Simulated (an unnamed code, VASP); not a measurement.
**Two plane-wave programs on In2As2F**

```
As In F
1.0
     4.32207    0.00000    0.00000
    -2.16104    3.74302    0.00000
     0.00000    0.00000   21.73869
As In F
2 2 1
Direct
  0.00000 0.00000 0.18400
  0.33333 0.66667 0.35571
  0.33333 0.66667 0.22459
  0.66667 0.33333 0.38819
  0.88889 0.22222 0.50319
```

Alike in both runs: task single point; functional PBE; dispersion D3(BJ); k mesh 6 × 6 × 1; occupations gaussian, width 0.1 eV; no spin polarisation.

|  | VASP | unnamed code |
| --- | --- | --- |
| version | VASP 6.6.1 | unnamed code |
| potentials or method | VASP PAW PBE potentials, release 64 (As, In_d, F) | scalar-relativistic, plane waves, PAW |
| plane-wave cutoff (eV) | 520 | 420 |
| valence electrons in the cell | 43 | 63 |

|  | VASP | unnamed code | unnamed code less VASP |
| --- | --- | --- | --- |
| gap on the k mesh at the Fermi level (eV) | none | none | - |
| rms of the force components (eV/Å) | 0.761 | 0.762 | +0.0014 |

A gap of «none» marks a metal or a gap that the smearing closes. VASP's potentials hold 43 valence electrons a cell and the unnamed code's 63, so a difference there can come from the potentials and not from the codes.

Time and hardware:

- unnamed code: 33 s of wall time on 1 thread of an Arm Neoverse V2, started by `dft run input.yaml --threads 1 --pin off --max-ram 3072MiB --backend cpu --events-out ev --progress --plain --runs-dir out`.

Each run was timed once on a shared host, so it is rough. A time includes anything else that the run computed. The unnamed code was a development build.
